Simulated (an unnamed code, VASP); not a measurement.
## PIr2 in VASP and in the unnamed code

The input INCAR:

```
SYSTEM = PIr2
ALGO     = Normal         ! electronic algorithm
EDIFF    = 1E-6           ! SCF threshold, eV
ENCUT    = 560            ! plane-wave cutoff, eV
GGA_COMPAT= .FALSE.      
ISIF     = 2              ! what is computed and relaxed
ISMEAR   = -1             ! smearing method
LASPH    = .TRUE.         ! aspherical terms in the spheres
LCHARG   = .FALSE.        ! write CHGCAR
LREAL    = .FALSE.        ! projectors in reciprocal space
LWAVE    = .FALSE.        ! write WAVECAR
NBANDS   = 26             ! bands
NELM     = 120            ! most SCF steps
PREC     = Accurate       ! precision mode
SIGMA    = 0.15           ! smearing width, eV
```

File KPOINTS:

```
k-points
0
G
  14 14 14
  0 0 0
```

Contents of POSCAR:

```
PIr2
1.0
    0.0000000000      2.7714625648      2.7714625648
    2.7714625648      0.0000000000      2.7714625648
    2.7714625648      2.7714625648      0.0000000000
P Ir
1 2
Direct
    0.0000000000      0.0000000000      0.0000000000
    0.2500000000      0.2500000000      0.2500000000
    0.7500000000      0.7500000000      0.7500000000
```

Input for the unnamed code:

```yaml
crystal:
  lattice:
    - [0.0, 2.7714625648, 2.7714625648]
    - [2.7714625648, 0.0, 2.7714625648]
    - [2.7714625648, 2.7714625648, 0.0]
  atoms:
    - { symbol: P, position: [0.0, 0.0, 0.0] }
    - { symbol: Ir, position: [0.25, 0.25, 0.25] }
    - { symbol: Ir, position: [0.75, 0.75, 0.75] }
basis:
  ecutwfc: 420
kpoints:
  mp_grid: { grid: [14, 14, 14] }
hamiltonian:
  xc: lda
scf:
  occupations: { method: fermi_dirac, width: 0.15 }
output:
  forces: true
  stress: true
  eigenvalues: true
```

Alike in both runs: task single point; functional LDA; k mesh 14 × 14 × 14; occupations fermi-dirac, width 0.15 eV; no spin polarisation.

|  | VASP | unnamed code |
| --- | --- | --- |
| version | VASP 6.6.1 | unnamed code |
| potentials or method | VASP PAW LDA potentials, release 64 (P, Ir_sv_GW) | scalar-relativistic, plane waves, PAW |
| plane-wave cutoff (eV) | 560 | 420 |
| valence electrons in the cell | 39 | 39 |

```csv
,VASP,unnamed code,unnamed code less VASP
gap on the k mesh at the Fermi level (eV),none,none,-
pressure (GPa),-6.4,-6.0,+0.39
```

LDA's correlation is that of Perdew and Zunger in VASP and of Perdew and Wang (1992) in the unnamed code. A gap of «none» marks a metal or a gap that the smearing closes.

Neither program's run includes spin-orbit coupling.

Cost of the runs:

|  | VASP | unnamed code |
| --- | --- | --- |
| wall time | not given | 7.6 s |
| run on | 1 core | 1 thread |
| processor | AMD EPYC 7R13 (Zen 3) | Arm Neoverse N1 |
| launch command | `mpirun -np 1 vasp_std > vasp.out` | `dft run input.yaml --threads 1 --pin off --max-ram 3072MiB --backend cpu --events-out ev --progress --plain --runs-dir out` |

Each time is that of a single run on a shared host, so it is rough. A run may also have computed things that aren't shown. The unnamed code was a development build.
